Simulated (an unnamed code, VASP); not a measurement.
# AlBSb2 in VASP and in the unnamed code

The input POSCAR:

```
AlBSb2
1.0
   -2.8323359284      2.8323359284      5.4648787047
    2.8323359284     -2.8323359284      5.4648787047
    2.8323359284      2.8323359284     -5.4648787047
B Sb Al
2 4 2
Direct
    0.0000000000      0.0000000000      0.0000000000
    0.7500000000      0.2500000000      0.5000000000
    0.3750000000      0.3244154641      0.4494154641
    0.0744154641      0.6250000000     -0.0505845359
    0.8750000000      0.9255845359      0.5505845359
    0.6755845359      0.1250000000      0.0505845359
    0.5000000000      0.5000000000      0.0000000000
    0.2500000000      0.7500000000      0.5000000000
```

File INCAR.step1:

```
SYSTEM = AlBSb2
ALGO = Normal ; EDIFF = 1E-4
ENCUT = 520 ; GGA = PE
ISMEAR = 0 ; LASPH = .True.
LCHARG = .False. ; LREAL = .False.
LWAVE = .True. ; NBANDS = 26
NELM = 60 ; PREC = Accurate
SIGMA = 0.01
```

The input INCAR.step2:

```
SYSTEM = AlBSb2
ALGO = Normal ; EDIFF = 1E-6
ENCUT = 520 ; ISIF = 2
ISMEAR = 0 ; ISTART = 1
LASPH = .True. ; LCHARG = .False.
LMIXTAU = .True. ; LREAL = .False.
LWAVE = .False. ; METAGGA = R2SCAN
NBANDS = 26 ; NELM = 60
PREC = Accurate ; SIGMA = 0.01
```

KPOINTS

```
k-points
0
Gamma
  6 6 6
  0 0 0
```

Input for the unnamed code:

```yaml
crystal:
  lattice:
    - [-2.8323359284, 2.8323359284, 5.4648787047]
    - [2.8323359284, -2.8323359284, 5.4648787047]
    - [2.8323359284, 2.8323359284, -5.4648787047]
  atoms:
    - { symbol: B, position: [0.0, 0.0, 0.0] }
    - { symbol: Sb, position: [0.375, 0.3244154641, 0.4494154641] }
    - { symbol: B, position: [0.75, 0.25, 0.5] }
    - { symbol: Sb, position: [0.0744154641, 0.625, -0.0505845359] }
    - { symbol: Al, position: [0.5, 0.5, 0.0] }
    - { symbol: Sb, position: [0.875, 0.9255845359, 0.5505845359] }
    - { symbol: Al, position: [0.25, 0.75, 0.5] }
    - { symbol: Sb, position: [0.6755845359, 0.125, 0.0505845359] }
kpoints:
  mp_grid: { grid: [6, 6, 6] }
hamiltonian:
  xc: r2scan
scf:
  occupations: { method: fixed }
  n_extra_bands: 6
output:
  forces: true
  stress: true
  eigenvalues: true
```

Alike in both runs: task single point; functional r2SCAN; k mesh 6 × 6 × 6; no spin polarisation.

|  | VASP | unnamed code |
| --- | --- | --- |
| version | VASP 6.6.1 | unnamed code |
| potentials or method | VASP PAW PBE potentials, release 64 (B, Sb, Al) | plane waves, PAW |
| plane-wave cutoff (eV) | 520 | 500 |
| occupations | gaussian, width 0.01 eV | fixed |
| valence electrons in the cell | 32 | 72 |

The unnamed code gave:

* gap on the k mesh at the Fermi level (eV): 0.77
* pressure (GPa): 5.3
* rms of the force components (eV/Å): 0.016

Q: Which values does VASP return?

A: gap on the k mesh at the Fermi level (eV): 0.76; pressure (GPa): 5.7; rms of the force components (eV/Å): 0.009.

VASP's potentials were made for PBE, not for r2SCAN. VASP's potentials hold 32 valence electrons a cell and the unnamed code's 72, so a difference there can come from the potentials and not from the codes.

Spin-orbit coupling is off throughout.

Time and hardware:

- unnamed code: 19 s of wall time on 2 threads of an Arm Neoverse V2, started by `dft run input.yaml --threads 2 --pin off --max-ram 3686MiB --backend cpu --events-out ev --progress --plain --runs-dir out`.

Each run was timed once on a shared host, so it is rough. A time includes anything else that the run computed. The unnamed code was a development build.
